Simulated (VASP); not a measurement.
Here is a VASP 6.6.1 calculation.

The input INCAR:

```
SYSTEM = P
  ALGO = Normal
  EDIFF = 1E-8
  ENCUT = 520
  ISIF = 2
  ISMEAR = -1
  KPAR = 4
  LASPH = .True.
  LCHARG = .False.
  LEFG = .True.
  LREAL = Auto
  LWAVE = .False.
  NBANDS = 78
  NELM = 60
  PREC = Accurate
  SIGMA = 0.02
```

The input KPOINTS:

```
k-points
0
Gamma
  6 3 3
  0 0 0
```

The input POSCAR:

```
P
1.0
    5.5030000000      0.0000000000      0.0000000000
   -1.9932656975     10.7000881363      0.0000000000
   -1.8812344655     -1.2657911740     10.7880993283
P
24
Direct
    0.0774761259     -0.0090737680      0.6756906104
    0.9225238741      1.0090737680      0.3243093896
    0.5856285322      0.1790053798      0.5408925356
    0.4143714678      0.8209946202      0.4591074644
    0.1715021722      0.0509599551      0.1894743556
    0.8284978278      0.9490400449      0.8105256444
    0.7783468051      0.3781121725      0.5598945919
    0.2216531949      0.6218878275      0.4401054081
    0.6904627814      0.3030615231      0.0243441370
    0.3095372186      0.6969384769      0.9756558630
    0.2386502186      0.0141060565      0.8756496802
    0.7613497814      0.9858939435      0.1243503198
    0.5021260568      0.3179437826      0.6777530195
    0.4978739432      0.6820562174      0.3222469805
    0.3732573893      0.3228578536      0.4778758668
    0.6267426107      0.6771421464      0.5221241332
    0.0785203562      0.3666805819      0.1300725718
    0.9214796438      0.6333194181      0.8699274282
    0.0078157450      0.1456955893      0.7997368851
    0.9921842550      0.8543044107      0.2002631149
    0.8028238829      0.4899902891      0.1347130873
    0.1971761171      0.5100097109      0.8652869127
    0.7633602687      0.3178331151      0.2288179901
    0.2366397313      0.6821668849      0.7711820099
```

Potentials or basis: VASP PAW LDA potentials, release 64 (P).

The run is started by

```bash
$ cat potpaw_LDA.64/P/POTCAR > POTCAR
$ mpirun -np 4 vasp_std > vasp.out
```

Question: What does it give for the pressure?

Answer: -2.3 GPa.

Question: What does it give for the largest force?

Answer: 0.369 eV/Å.

Question: Predict the band gap on the k mesh.

Answer: 2.81 eV (least direct gap 2.85 eV).

Forces in eV/Å, atoms in the order of the input:
```
P   -0.132  0.070  0.332
P    0.132 -0.070 -0.332
P   -0.107  0.338  0.101
P    0.107 -0.338 -0.101
P   -0.268 -0.210  0.031
P    0.268  0.210 -0.031
P   -0.267 -0.209  0.001
P    0.267  0.209 -0.001
P    0.127  0.134  0.296
P   -0.127 -0.134 -0.296
P   -0.236  0.033 -0.213
P    0.236 -0.033  0.213
P    0.142 -0.035 -0.319
P   -0.142  0.035  0.319
P    0.229 -0.070  0.250
P   -0.229  0.070 -0.250
P   -0.345  0.015 -0.013
P    0.345 -0.015  0.013
P    0.105 -0.325 -0.063
P   -0.105  0.325  0.063
P    0.127 -0.327 -0.020
P   -0.127  0.327  0.020
P    0.127  0.155 -0.272
P   -0.127 -0.155  0.272
```

Caveat: without QUAD_EFG the Cq values of the log hold for a quadrupole moment of 1 mb, not for the nuclei. A k mesh can miss the band edges.

Cost: the VASP run behind this (24 atoms in its input) took 5.1 min of wall time on 4 MPI ranks of AMD EPYC 9R45 (Zen 5). The host was shared with other jobs.
